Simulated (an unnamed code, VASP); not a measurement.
# Two plane-wave programs on MgO

The input INCAR:

```
SYSTEM = MgO
ALGO = Normal
EDIFF = 1E-6
ENCUT = 840
GGA = CA
GGA_COMPAT = .FALSE.
ISIF = 2
ISMEAR = 0
LASPH = .TRUE.
LCHARG = .TRUE.
LELF = .TRUE.
LREAL = .FALSE.
LVHAR = .TRUE.
LWAVE = .FALSE.
NBANDS = 24
NELM = 120
PREC = Accurate
SIGMA = 0.02
```

The input KPOINTS:

```
k-points
0
G
  9 9 6
  0 0 0
```

File POSCAR:

```
MgO
1.0
    3.3028386699      0.0000000000      0.0000000000
   -1.6514193350      2.8603421927      0.0000000000
    0.0000000000      0.0000000000      5.0202782649
Mg O
2 2
Direct
    0.3333333333      0.6666666667      0.0037134796
    0.6666666667      0.3333333333      0.5037134796
    0.3333333333      0.6666666667      0.4008865204
    0.6666666667      0.3333333333      0.9008865204
```

Input for the unnamed code:

```yaml
crystal:
  lattice:
    - [3.3028386699, 0.0, 0.0]
    - [-1.651419335, 2.8603421927, 0.0]
    - [0.0, 0.0, 5.0202782649]
  atoms:
    - { symbol: Mg, position: [0.3333333333, 0.6666666667, 0.0037134796] }
    - { symbol: Mg, position: [0.6666666667, 0.3333333333, 0.5037134796] }
    - { symbol: O, position: [0.3333333333, 0.6666666667, 0.4008865204] }
    - { symbol: O, position: [0.6666666667, 0.3333333333, 0.9008865204] }
basis:
  ecutwfc: 420
kpoints:
  mp_grid: { grid: [9, 9, 6] }
  band_path:
    path:
      - [0.0, 0.0, 0.0]
      - [0.5, 0.0, 0.0]
      - [0.3333333333, 0.3333333333, 0.0]
      - [0.0, 0.0, 0.5]
      - [0.5, 0.0, 0.5]
      - [0.3333333333, 0.3333333333, 0.5]
    npoints: 1
hamiltonian:
  xc: lda
scf:
  occupations: { method: gaussian, width: 0.02 }
  n_extra_bands: 5
output:
  forces: true
  stress: true
  eigenvalues: true
```

Alike in both runs: task single point; functional LDA; k mesh 9 × 9 × 6; occupations gaussian, width 0.02 eV; no spin polarisation.

|  | VASP | unnamed code |
| --- | --- | --- |
| version | VASP 6.6.1 | unnamed code |
| potentials or method | VASP PAW LDA potentials, release 64 (Mg_sv, O) | scalar-relativistic, plane waves, PAW |
| plane-wave cutoff (eV) | 840 | 420 |
| valence electrons in the cell | 32 | 32 |

The unnamed code gave:

* gap on the k mesh at the Fermi level (eV): 3.37
* least direct gap on the mesh (eV): 3.37
* pressure (GPa): -4.6
* traceless stress, the component that is largest in VASP (GPa): 0.27
* rms of the force components (eV/Å): 0.017

Question: Estimate VASP's values.

Answer: gap on the k mesh at the Fermi level (eV): 3.38; least direct gap on the mesh (eV): 3.38; pressure (GPa): -4.2; traceless stress, the component that is largest in VASP (GPa): 0.19; rms of the force components (eV/Å): 0.014.

LDA's correlation is that of Perdew and Zunger in VASP and of Perdew and Wang (1992) in the unnamed code. Atom by atom the forces differ by 0.003 eV/Å (rms over components).

Time and hardware:

- unnamed code: 5 s of wall time on 2 threads of an Intel Xeon at 2.5 GHz (Skylake/Cascade Lake), started by `dft run input.yaml --threads 2 --pin off --max-ram 5120MiB --backend cpu --events-out ev --progress --plain --runs-dir out`.

Each run was timed once on a host shared with other jobs, which can slow it. A time includes anything else that the run computed. The unnamed code was a development build.
